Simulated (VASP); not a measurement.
Wanted: the native input for a VASP 6.6.1 run.

```
Task                   : relaxation of cell and atoms
Functional             : r2SCAN
Dispersion             : rVV10
Potentials or basis    : VASP PAW PBE potentials, release 64 (Zn, Sb, N)
Cutoff                 : 660 eV
k mesh                 : 6 × 6 × 6
Occupations            : fermi-dirac, width 0.03 eV
Spin                   : no spin polarisation
Dipole correction      : no
Further INCAR settings : ALGO = Normal; EDIFF = 1e-07; IBRION = 2; EDIFFG = -0.01; NSW = 100; ISIF = 3
```

Crystal: Zn3SbN3.

```
Zn Sb N
1.0
     4.76504    0.00000    0.00000
     0.00000    4.76504    0.00000
     0.00000    0.00000    4.76504
Zn Sb N
3 1 3
Direct
  0.00000 0.50000 0.00000
  0.00000 0.00000 0.50000
  0.50000 0.00000 0.00000
  0.00000 0.00000 0.00000
  0.50000 0.50000 0.00000
  0.00000 0.50000 0.50000
  0.50000 0.00000 0.50000
```

One way to write it, as run:

POSCAR

```
Zn3SbN3
1.0
    4.7650419593      0.0000000000      0.0000000000
    0.0000000000      4.7650419593      0.0000000000
    0.0000000000      0.0000000000      4.7650419593
Zn Sb N
3 1 3
Direct
    0.0000000000      0.5000000000      0.0000000000
    0.0000000000      0.0000000000      0.5000000000
    0.5000000000      0.0000000000      0.0000000000
    0.0000000000      0.0000000000      0.0000000000
    0.5000000000      0.5000000000      0.0000000000
    0.0000000000      0.5000000000      0.5000000000
    0.5000000000      0.0000000000      0.5000000000
```

INCAR.step1

```
PREC = Accurate
ENCUT = 660
ISMEAR = -1
SIGMA = 0.03
LREAL = F
LASPH = T
NELM = 120
GGA = PE
ALGO = Normal
EDIFF = 1E-5
LWAVE = T
LCHARG = F
GGA_COMPAT = F
IBRION = 2
ISIF = 3
EDIFFG = -0.005
NELMIN = 4
NSW = 100
```

INCAR.step2

```
PREC = Accurate
ENCUT = 660
EDIFF = 1E-7
ISMEAR = -1
SIGMA = 0.03
LREAL = F
LASPH = T
NELM = 120
ALGO = Normal
ISIF = 3
LWAVE = F
LCHARG = F
METAGGA = R2SCAN
LMIXTAU = T
LUSE_VDW = T
IVDW_NL = 2
BPARAM = 11.95
CPARAM = 0.0093
IBRION = 2
NSW = 100
EDIFFG = -0.01
ISTART = 1
GGA_COMPAT = F
NELMIN = 4
```

KPOINTS

```
regular mesh
0
Gamma
  6 6 6
```

Potentials or basis: VASP PAW PBE potentials, release 64 (Zn, Sb, N).

Command:

```console
$ cat potpaw_PBE.64/Zn/POTCAR potpaw_PBE.64/Sb/POTCAR potpaw_PBE.64/N/POTCAR > POTCAR
$ cp INCAR.step1 INCAR
$ mpirun -np 1 vasp_std > vasp.out
$ cp INCAR.step2 INCAR
$ mpirun -np 1 vasp_std > vasp.out
```

Results of the run:

```json
{
  "Relaxed volume": "15.64 Å³/atom",
  "Relaxed cell": "a = 4.784 Å, b = 4.784 Å, c = 4.784 Å, α = 90.00°, β = 90.00°, γ = 90.00°",
  "Space group after relaxing (to 0.1 Å)": "Pm-3m (No. 221)",
  "Energy gained by relaxing": "0.5 meV/atom",
  "Ionic steps": "4",
  "Pressure after relaxing": "0.0 GPa",
  "Band gap on the k mesh": "zero (bands 28 and 29 overlap by 0.92 eV)"
}
```

Caveat: the PAW data sets were made with another functional, which shifts forces and pressure a little; spin-orbit coupling is left out, which moves the levels of the heavy elements.

It took 26 min on 1 thread of Intel Xeon 8259CL (shared host), peak memory 0.57 GiB.
